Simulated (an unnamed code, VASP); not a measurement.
W in VASP and in the unnamed code

```
W
1.0
     2.97612    0.00000    0.00000
    -1.48806    2.57739    0.00000
     0.00000    0.00000   12.93551
W
6
Direct
  0.00000 0.00000 0.75000
  0.33333 0.66667 0.91850
  0.66667 0.33333 0.08150
  0.00000 0.00000 0.25000
  0.66667 0.33333 0.41850
  0.33333 0.66667 0.58150
```

Alike in both runs: functional PBE; k mesh 12 × 12 × 4; occupations gaussian, width 0.1 eV; no spin polarisation.

The unnamed code relaxed the structure, and its values are those at the end. VASP's run is a single point on that final structure, the one shown.

|  | VASP | unnamed code |
| --- | --- | --- |
| version | VASP 6.6.1 | unnamed code |
| potentials or method | VASP PAW PBE potentials, release 64 (W_sv) | scalar-relativistic, plane waves, PAW |
| plane-wave cutoff (eV) | 520 | 420 |
| valence electrons in the cell | 84 | 84 |

|  | VASP | unnamed code | unnamed code less VASP |
| --- | --- | --- | --- |
| gap on the k mesh at the Fermi level (eV) | none | none | - |
| pressure (GPa) | 0.5 | 0.0 | -0.50 |
| rms of the force components (eV/Å) | 0.003 | 0.000 | -0.0028 |

A gap of «none» marks a metal or a gap that the smearing closes.

Neither program's run includes spin-orbit coupling.

Time and hardware:

|  | VASP | unnamed code |
| --- | --- | --- |
| wall time | not given | 181 s |
| run on | 1 core | 1 thread |
| processor | Intel Xeon 8259CL | Intel Xeon at 2.5 GHz (Skylake/Cascade Lake) |
| launch command | `mpirun -np 1 vasp_std > vasp.out` | `dft run input.yaml --threads 1 --pin off --max-ram 2560MiB --backend cpu --events-out ev --progress --plain --runs-dir out` |

Each run was timed once on a shared host, so it is rough. The unnamed code's time covers its whole relaxation, of 6 steps. The unnamed code was a development build. These times show the scale of the cost.
